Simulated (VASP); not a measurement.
Here is a VASP 6.6.1 calculation.

The input INCAR:

```
SYSTEM = Te2Mo
PREC     = Accurate       ! precision mode
ENCUT    = 520            ! plane-wave cutoff, eV
EDIFF    = 1E-6           ! SCF threshold, eV
ISMEAR   = -1             ! smearing method
SIGMA    = 0.05           ! smearing width, eV
LREAL    = .FALSE.        ! projectors in reciprocal space
LASPH    = .TRUE.         ! aspherical terms in the spheres
NELM     = 150            ! most SCF steps
ALGO     = Fast           ! electronic algorithm
ISIF     = 2              ! what is computed and relaxed
LWAVE    = .FALSE.        ! write WAVECAR
LCHARG   = .TRUE.         ! write CHGCAR
LMAXMIX  = 4              ! l up to which the mixer works
LDAU     = .TRUE.         ! DFT+U
LDAUTYPE = 2            
LDAUL    = -1 2           ! shell
LDAUU    = 0 7            ! U, eV
LDAUJ    = 0 0          
LDAUPRINT= 1            
LVHAR    = .TRUE.       
NBANDS   = 64             ! bands
KPAR     = 4
```

The input KPOINTS:

```
regular mesh
0
G
  4 8 2
  0 0 0
```

Contents of POSCAR:

```
Te2Mo
1.0
    6.3300000000      0.0000000000      0.0000000000
    0.0000000000      3.4690000000      0.0000000000
   -0.9467947088      0.0000000000     13.8276237937
Te Mo
8 4
Direct
    0.9437000000      0.7500000000      0.6045000000
    0.0563000000      0.2500000000      0.3955000000
    0.9030000000      0.2500000000      0.8514000000
    0.0970000000      0.7500000000      0.1486000000
    0.4112000000      0.7500000000      0.8955000000
    0.5888000000      0.2500000000      0.1045000000
    0.4432000000      0.2500000000      0.6484000000
    0.5568000000      0.7500000000      0.3516000000
    0.8167000000      0.7500000000      0.9926000000
    0.1833000000      0.2500000000      0.0074000000
    0.6819000000      0.2500000000      0.4934000000
    0.3181000000      0.7500000000      0.5066000000
```

Potentials or basis: VASP PAW LDA potentials, release 64 (Te, Mo_sv).

Run with:

```sh
$ cat potpaw_LDA.64/Te/POTCAR potpaw_LDA.64/Mo_sv/POTCAR > POTCAR
$ mpirun -np 4 vasp_std > vasp.out
```

Q: Predict the band gap on the k mesh.

A: Zero (bands 52 and 53 overlap by 0.04 eV).

Q: Predict the largest force.

A: 0.583 eV/Å.

Q: Estimate the pressure.

A: 0.3 GPa.

Eigenvalues of the final occupation matrices:
| site | spin | trace | eigenvalues |
| --- | --- | --- | --- |
| site 9 d | 1 | 1.94 | 0.20 0.33 0.39 0.48 0.54 |
| site 9 d | 2 | 1.94 | 0.20 0.33 0.39 0.48 0.54 |
| site 10 d | 1 | 1.94 | 0.20 0.33 0.39 0.48 0.54 |
| site 10 d | 2 | 1.94 | 0.20 0.33 0.39 0.48 0.54 |
| site 11 d | 1 | 1.94 | 0.19 0.33 0.39 0.48 0.54 |
| site 11 d | 2 | 1.94 | 0.19 0.33 0.39 0.48 0.54 |
| site 12 d | 1 | 1.94 | 0.19 0.33 0.39 0.48 0.54 |
| site 12 d | 2 | 1.94 | 0.19 0.33 0.39 0.48 0.54 |

Caveat: spin-orbit coupling is left out, which moves the levels of the heavy elements; U without spin polarisation on a metal has little footing; the U is typed as a test and isn't derived for this compound.

The LDA+U single point behind this (12 atoms in its input) took 7.1 min of wall time on 4 MPI ranks of virtual AMD Turin. The host was shared with other jobs, which can slow a run.
